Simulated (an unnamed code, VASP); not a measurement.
## GaP in VASP and in the unnamed code

```
CELL_PARAMETERS angstrom
0.02122 2.68997 2.66875
2.68997 0.02122 2.66875
2.71120 2.71120 0.00000
ATOMIC_POSITIONS crystal
Ga 0.00121 0.00121 0.99879
P 0.24879 0.24879 0.25121
```

Change from the starting cell: strained cell.

Alike in both runs: task relaxation of the atoms; functional LDA; k mesh 8 × 8 × 8; occupations gaussian, width 0.02 eV; no spin polarisation.

```csv
,VASP,unnamed code
version,VASP 6.6.1,unnamed code
potentials or method,"VASP PAW LDA potentials, release 64 (Ga_d, P)","scalar-relativistic, plane waves, PAW"
plane-wave cutoff (eV),450,420
valence electrons in the cell,18,18
```

|  | VASP | unnamed code | unnamed code less VASP |
| --- | --- | --- | --- |
| gap on the k mesh at the Fermi level, each at its own relaxed structure (eV) | 1.24 | 1.25 | +0.002 |

The unnamed code warns that its potentials were made for another functional, while VASP's fit it. LDA's correlation is that of Perdew and Zunger in VASP and of Perdew and Wang (1992) in the unnamed code. The unnamed code's warnings: stress scf threshold loose.

Noted on VASP's run: the relaxation stopped at its first step, so nothing moved.

Time and hardware:

|  | VASP | unnamed code |
| --- | --- | --- |
| wall time | not given | 1.8 s |
| run on | 1 core | 4 threads |
| processor | Intel Xeon 8259CL | Intel Xeon 6975P-C (Granite Rapids) |
| launch command | `mpirun -np 1 vasp_std > vasp.out` | `dft run input.yaml --threads 4 --pin off --max-ram 10240MiB --backend cpu --events-out ev --progress --plain --runs-dir out` |

Each run was timed once on a host shared with other jobs, which can slow it. The unnamed code's time covers its whole relaxation, of 2 steps. The unnamed code was a development build. These times show the scale of the cost.
